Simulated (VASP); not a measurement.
# Rh (Fm-3m) in VASP: a series of runs

Runs on Rh. Level: PBE. Tasks: single point, relaxation of cell and atoms.

All numbers are computed with VASP 6.6.1; they aren't measurements. Logs are shortened: lines on timing, memory, paths and dates and some standing lists are left out, and cuts for length are marked.

## Step 1: The cell of the first run

It takes space group Fm-3m (No. 225, cubic). The conventional cell has a = 3.881 Å, b = 3.881 Å, c = 3.881 Å, α = 90.00°, β = 90.00°, γ = 90.00°. Within 3.6 Å of Rh (site symmetry m-3m) lie 12 Rh at 2.74 Å.

## Step 2: Single point, PBE (volume scaled by 1.04)

INCAR reads:

```
SYSTEM = Rh
  ALGO = Normal
  EDIFF = 1E-6
  ENCUT = 520
  GGA = PE
  ISIF = 2
  ISMEAR = -1
  LASPH = .True.
  LCHARG = .True.
  LELF = .True.
  LREAL = .False.
  LVHAR = .True.
  LWAVE = .False.
  NBANDS = 14
  NELM = 60
  PREC = Accurate
  SIGMA = 0.05
```

KPOINTS reads:

```
k-points
0
Gamma
  16 16 16
  0 0 0
```

POSCAR reads:

```
Rh
1.0
    0.0000000000      1.9404922244      1.9404922244
    1.9404922244      0.0000000000      1.9404922244
    1.9404922244      1.9404922244      0.0000000000
Rh
1
Direct
    0.0000000000      0.0000000000      0.0000000000
```

Potentials or basis: VASP PAW PBE potentials, release 64 (Rh_pv).

Command:

```console
$ cat potpaw_PBE.64/Rh_pv/POTCAR > POTCAR
$ mpirun -np 1 vasp_std > vasp.out
```

OUTCAR:

```text
SYSTEM = Rh
   EDIFF = 1E-6
   ENCUT = 520
   GGA = PE
   ISIF = 2
   ISMEAR = -1
   LASPH = .True.
   LREAL = .False.
   NELM = 60
   PREC = Accurate

 ion  position               nearest neighbor table
   1  0.000  0.000  0.000-

  LATTYP: Found a face centered cubic cell.
 ALAT       =     3.8809844488

  Lattice vectors:

 A1 = (   0.0000000000,   1.9404922244,   1.9404922244)
 A2 = (   1.9404922244,   0.0000000000,   1.9404922244)
 A3 = (   1.9404922244,   1.9404922244,   0.0000000000)

Analysis of symmetry for initial positions (statically):
=====================================================================
 Subroutine PRICEL returns:
 Original cell was already a primitive cell.

 Routine SETGRP: Setting up the symmetry group for a
 face centered cubic supercell.

 Subroutine GETGRP returns: Found 48 space group operations
 (whereof 48 operations were pure point group operations)
 out of a pool of 48 trial point group operations.

The static configuration has the point symmetry O_h .

Analysis of symmetry for dynamics (positions and initial velocities):
=====================================================================
 Subroutine PRICEL returns:
 Original cell was already a primitive cell.

 Routine SETGRP: Setting up the symmetry group for a
 face centered cubic supercell.

 Subroutine GETGRP returns: Found 48 space group operations
 (whereof 48 operations were pure point group operations)
 out of a pool of 48 trial point group operations.

The dynamic configuration has the point symmetry O_h .

 Subroutine INISYM returns: Found 48 space group operations
 (whereof 48 operations are pure point group operations),
 and found     1 'primitive' translations

----------------------------------------------------------------------------------------

                                     Primitive cell

  volume of cell :      14.6139

  direct lattice vectors                    reciprocal lattice vectors
     0.000000000  1.940492224  1.940492224    -0.257666583  0.257666583  0.257666583
     1.940492224  0.000000000  1.940492224     0.257666583 -0.257666583  0.257666583
     1.940492224  1.940492224  0.000000000     0.257666583  0.257666583 -0.257666583

  length of vectors
     2.744270421  2.744270421  2.744270421     0.446291612  0.446291612  0.446291612

  position of ions in fractional coordinates (direct lattice)
     0.000000000  0.000000000  0.000000000

  ion indices of the primitive-cell ions
   primitive index   ion index
                 1           1

----------------------------------------------------------------------------------------

 KPOINTS: k-points

Automatic generation of k-mesh.
 Grid dimensions read from file:
 generate k-points for:   16   16   16

 Generating k-lattice:

  Cartesian coordinates                     Fractional coordinates (reciprocal lattice)
    -0.016104161  0.016104161  0.016104161     0.062500000  0.000000000  0.000000000
     0.016104161 -0.016104161  0.016104161     0.000000000  0.062500000  0.000000000
     0.016104161  0.016104161 -0.016104161     0.000000000  0.000000000  0.062500000

  Length of vectors
     0.027893226  0.027893226  0.027893226

  Shift w.r.t. Gamma in fractional coordinates (k-lattice)
     0.000000000  0.000000000  0.000000000

 Subroutine IBZKPT returns following result:
 ===========================================

 Found    145 irreducible k-points:

 Following reciprocal coordinates:
            Coordinates               Weight
  0.000000  0.000000  0.000000      1.000000
  0.062500  0.000000  0.000000      8.000000
  0.125000  0.000000  0.000000      8.000000
  0.187500  0.000000  0.000000      8.000000
  0.250000  0.000000  0.000000      8.000000
  0.312500  0.000000  0.000000      8.000000
[... 16 lines left out ...]
 -0.125000  0.062500  0.000000     24.000000
 -0.062500  0.062500  0.000000     12.000000
 [... further k-points ...]
   k-points           NKPTS =    145   k-points in BZ     NKDIM =    145   number of bands    NBANDS=     14
   number of dos      NEDOS =    301   number of ions     NIONS =      1
   total plane-waves  NPLWV =   8000
   dimension x,y,z NGX =    20 NGY =   20 NGZ =   20
   dimension x,y,z NGXF=    40 NGYF=   40 NGZF=   40
   ions per type =               1
   NGX,Y,Z   is equivalent  to a cutoff of  12.12, 12.12, 12.12 a.u.
   NGXF,Y,Z  is equivalent  to a cutoff of  24.23, 24.23, 24.23 a.u.
 SYSTEM =  Rh
   PREC   = accura    normal or accurate (medium, high low for compatibility)
   ISTART =      0    job   : 0-new  1-cont  2-samecut
   ICHARG =      2    charge: 1-file 2-atom 10-const
   ISPIN  =      1    spin polarized calculation?
   LNONCOLLINEAR =      F non collinear calculations
   LSORBIT =      F    spin-orbit coupling
   LASPH  =      T    aspherical Exc in radial PAW
   ENCUT  =  520.0 eV  38.22 Ry    6.18 a.u.   5.10  5.10  5.10*2*pi/ulx,y,z
   NELM   =     60;   NELMIN=  2; NELMDL= -5     # of ELM steps
   EDIFF  = 0.1E-05   stopping-criterion for ELM
   LREAL  =      F    real-space projection
   EDIFFG = 0.1E-04   stopping-criterion for IOM
   NSW    =      0    number of steps for IOM
   IBRION =     -1    ionic relax: 0-MD 1-quasi-New 2-CG
   NFREE  =      0    steps in history (QN), initial steepest desc. (CG)
   ISIF   =      2    stress and relaxation
   ISYM   =      2    0-nonsym 1-usesym 2-fastsym
   POTIM  = 0.5000    time-step for ionic-motion
   TEBEG  =    0.0;   TEEND  =   0.0 temperature during run
   PSTRESS=    0.0 pullay stress
   NELECT =      15.0000    total number of electrons
   NUPDOWN=      -1.0000    fix difference up-down
   EMIN   =  10.00;   EMAX   =-10.00  energy-range for DOS
   EFERMI =   0.00;   METHOD = LEGACY
   ISMEAR =    -1;   SIGMA  =   0.05  broadening in eV -4-tet -1-fermi 0-gaus
   EFERMI_NEDOS =   21; number of points for ismear=-14 and -15
   IALGO  =     38    algorithm
   IMIX   =      4    mixing-type and parameters
     AMIX     =   0.40;   BMIX     =  1.00
     AMIX_MAG =   1.60;   BMIX_MAG =  1.00
  volume/ion in A,a.u.               =      14.61        98.62
  Fermi-wavevector in a.u.,A,eV,Ry     =   1.651391  3.120677 37.104359  2.727093
  Thomas-Fermi vector in A             =   2.740179
   LORBIT       =      0    0 simple, 1 ext, 2 COOP (PROOUT), +10 PAW based schemes
   GGA     = PE    functional components
   LHFCALC =     F    Hartree Fock is set to
   AEXX    =    0.0000 exact exchange contribution
   IVDW    =     0    specifies the selected vdW correction
   LEPSILON=     F    determine dielectric tensor
   LRPA    =     F    only Hartree local field effects (RPA)
 non-spin polarized calculation
  energy-cutoff  :      520.00
  volume of cell :       14.61
 maximum number of plane-waves:       411
   NGX = 11   NGY = 11   NGZ = 11

 number of electron      14.9999992 magnetization

 Free energy of the ion-electron system (eV)
  ---------------------------------------------------
  ext. energy  EPLUGINS =         0.00000000
  ---------------------------------------------------
  free energy    TOTEN  =        -7.24788308 eV

  energy without entropy =       -7.23468369  energy(sigma->0) =       -7.24128339

 E-fermi :  10.8082     XC(G=0): -13.6408

 val. band max:       10.8051001939   @ k =  -0.3750   0.2500   0.0000
 cond. band min:      10.8087286106   @ k =  -0.3750   0.0625   0.0000
 fundamental gap:      0.0036284167
 Fermi energy:        10.8081779869

 k-point     1 :       0.0000    0.0000    0.0000
  band No.  band energies     occupation
      1     -35.4542      2.00000
      2     -35.4542      2.00000
      3     -35.4542      2.00000
      4       3.3037      2.00000
      5       8.0202      2.00000
      6       8.0202      2.00000
      7       8.0202      2.00000
      8       9.9133      2.00000
      9       9.9133      2.00000
     10      26.8377      0.00000
     11      31.5324      0.00000
     12      31.9561      0.00000
     13      31.9561      0.00000
     14      31.9561      0.00000

 k-point     2 :       0.0625    0.0000    0.0000
  band No.  band energies     occupation
      1     -35.4774      2.00000
      2     -35.4574      2.00000
      3     -35.4574      2.00000
      4       3.4522      2.00000
      5       7.9579      2.00000
      6       8.0765      2.00000
      7       8.0765      2.00000
      8       9.8832      2.00000
      9       9.8832      2.00000
     10      27.0383      0.00000
     11      31.0988      0.00000
     12      31.5352      0.00000
     13      32.1615      0.00000
     14      32.1615      0.00000

 k-point     3 :       0.1250    0.0000    0.0000
  band No.  band energies     occupation
      1     -35.5431      2.00000
      2     -35.4664      2.00000
      3     -35.4664      2.00000
      4       3.8745      2.00000
      5       7.8099      2.00000
      6       8.2169      2.00000
      7       8.2169      2.00000
      8       9.8269      2.00000
      9       9.8269      2.00000
     10      27.5343      0.00000
     11      29.4200      0.00000
     12      31.5346      0.00000
     13      32.7487      0.00000
     14      32.7487      0.00000
[... 324 lines left out ...]
 k-point    23 :      -0.1250    0.0625    0.0000
  band No.  band energies     occupation
      1     -35.5821      2.00000
      2     -35.4887      2.00000
      3     -35.4663      2.00000
      4       4.1862      2.00000
      5       7.6669      2.00000
      6       8.3188      2.00000
      7       8.3450      2.00000
      8       9.6074      2.00000
      9      10.0113      2.00000
     10      27.8341      0.00000
     11      28.7984      0.00000
     12      31.5344      0.00000
     13      32.1239      0.00000
     14      33.6883      0.00000

 k-point    24 :      -0.0625    0.0625    0.0000
  band No.  band energies     occupation
      1     -35.5099      2.00000
      2     -35.4712      2.00000
      3     -35.4587      2.00000
      4       3.6932      2.00000
      5       7.8408      2.00000
      6       8.1541      2.00000
      7       8.1968      2.00000
      8       9.7475      2.00000
      9       9.9378      2.00000
     10      27.3463      0.00000
     11      30.2774      0.00000
     12      31.5347      0.00000
     13      31.9310      0.00000
     14      32.7545      0.00000

 [... further k-points ...]

------------------------ aborting loop because EDIFF is reached ----------------------------------------

  FORCE on cell =-STRESS in cart. coord.  units (eV):
  Direction    XX          YY          ZZ          XY          YZ          ZX
  --------------------------------------------------------------------------------------
  -------------------------------------------------------------------------------------
  Total       -0.8263118     -0.8263118     -0.8263118     -0.0000000     -0.0000000      0.0000000
  in kB      -90.5917889    -90.5917889    -90.5917889     -0.0000000     -0.0000000      0.0000000
  external PRESSURE =     -90.5917889 kB  Pullay stress =       0.0000000 kB

 VOLUME and BASIS-vectors are now :
 -----------------------------------------------------------------------------
  energy-cutoff  :      520.00
  volume of cell :       14.61
      direct lattice vectors                 reciprocal lattice vectors
     0.000000000  1.940492224  1.940492224    -0.257666583  0.257666583  0.257666583
     1.940492224  0.000000000  1.940492224     0.257666583 -0.257666583  0.257666583
     1.940492224  1.940492224  0.000000000     0.257666583  0.257666583 -0.257666583

 POSITION                                       TOTAL-FORCE (eV/Angst)
 -----------------------------------------------------------------------------------
      0.00000      0.00000      0.00000         0.000000      0.000000      0.000000
 -----------------------------------------------------------------------------------
    total drift:                                0.000000      0.000000     -0.000000

  FREE ENERGIE OF THE ION-ELECTRON SYSTEM (eV)
  ---------------------------------------------------
  free  energy   TOTEN  =        -7.2478830771 eV

  energy  without entropy=       -7.2346836936  energy(sigma->0) =       -7.24128339
```

Run time: 16 s. Hardware: 1 thread of Intel Xeon Platinum 8259CL at 2.50GHz (Skylake/Cascade Lake), shared host; peak memory 0.14 GiB.

What came out:

* Free energy: -7.2479 eV
* Pressure: -9.1 GPa

Caveat: the cell differs from its parent crystal (volume scaled by 1.04).

## Step 3: Relaxation of cell and atoms, PBE

This run uses another cell than the first one, of 11.14 Å³/atom, 0.762 times its volume.

INCAR reads:

```
SYSTEM = Rh
PREC = Accurate
ENCUT = 600
EDIFF = 1E-6
ISMEAR = -1
SIGMA = 0.05
LREAL = .False.
LASPH = .True.
NELM = 80
ALGO = Normal
ISIF = 3
LWAVE = .False.
LCHARG = .False.
GGA = PE
IBRION = 2
NSW = 100
EDIFFG = -0.005
```

KPOINTS reads:

```
regular mesh
0
Gamma
  16 16 16
  0 0 0
```

POSCAR reads:

```
Rh
1.0
    0.0000000000      1.7724100296      1.7724100296
    1.7724100296      0.0000000000      1.7724100296
    1.7724100296      1.7724100296      0.0000000000
Rh
1
Direct
    0.0000000000      0.0000000000      0.0000000000
```

Potentials or basis: VASP PAW PBE potentials, release 64 (Rh_pv).

Command:

```console
$ cat potpaw_PBE.64/Rh_pv/POTCAR > POTCAR
$ mpirun -np 1 vasp_std > vasp.out
```

Wall time 3.9 min (1 thread of AMD EPYC 7R13, shared host); peak memory 0.16 GiB.

The run converged. Its results:

```yaml
Free_energy: -7.2600 eV
Relaxed_volume: 14.05 Å³/atom
Relaxed_cell: a = 2.709 Å, b = 2.709 Å, c = 2.709 Å, α = 60.00°, β = 60.00°, γ = 60.00°
Space_group_after_relaxing_to_0.05_Å: Fm-3m (No. 225)
Energy_gained_by_relaxing: 777.5 meV/atom
Ionic_steps: 24
Pressure_after_relaxing: 0.0 GPa
```

Step by step:
```csv
step,energy change (eV),largest force (eV/Å),pressure (GPa),volume (Å³)
1,0.0000,0.0000,107.95,11.14
2,1.8544,0.0000,-27.32,28.13
3,0.2475,0.0000,-36.09,20.26
4,-0.5539,0.0000,-26.23,16.38
5,-0.6835,0.0000,28.01,12.88
6,-0.7708,0.0000,-6.00,14.41
7,-0.7774,0.0000,-0.84,14.10
8,-0.7775,0.0000,0.26,14.04
9,-0.7775,0.0000,0.29,14.04
10,-0.7775,0.0000,0.30,14.04
11,-0.7775,0.0000,0.28,14.04
12,-0.7775,0.0000,0.28,14.04
13,-0.7775,0.0000,0.28,14.04
14,-0.7775,0.0000,0.28,14.04
15,-0.7775,0.0000,0.28,14.04
16,-0.7775,0.0000,0.28,14.04
17,-0.7775,0.0000,0.28,14.04
18,-0.7775,0.0000,0.28,14.04
19,-0.7775,0.0000,0.28,14.04
20,-0.7775,0.0000,0.29,14.04
21,-0.7775,0.0000,0.25,14.04
22,-0.7775,0.0000,0.21,14.04
23,-0.7775,0.0000,0.14,14.05
24,-0.7775,0.0000,0.02,14.05
```

Final structure:
```xyz
1
Lattice="0.0000 1.9154 1.9154 1.9154 0.0000 1.9154 1.9154 1.9154 0.0000" Properties=species:S:1:pos:R:3 pbc="T T T"
Rh    0.0000    0.0000    0.0000
```

Levels at points of the mesh, in eV from the Fermi level:
```tsv
k point	band 5	band 6	band 7	band 8	band 9	band 10
(0.00, 0.00, 0.00)	-2.96	-2.96	-2.96	-0.95	-0.95	16.02
(0.50, 0.00, 0.00)	-3.04	-3.04	0.56	0.56	0.77	8.43
(0.50, 0.50, 0.00)	-5.74	0.53	0.96	0.96	3.25	12.01
```

Caveat: the volume moved by over 15 % at a fixed basis, so the end points are rough.
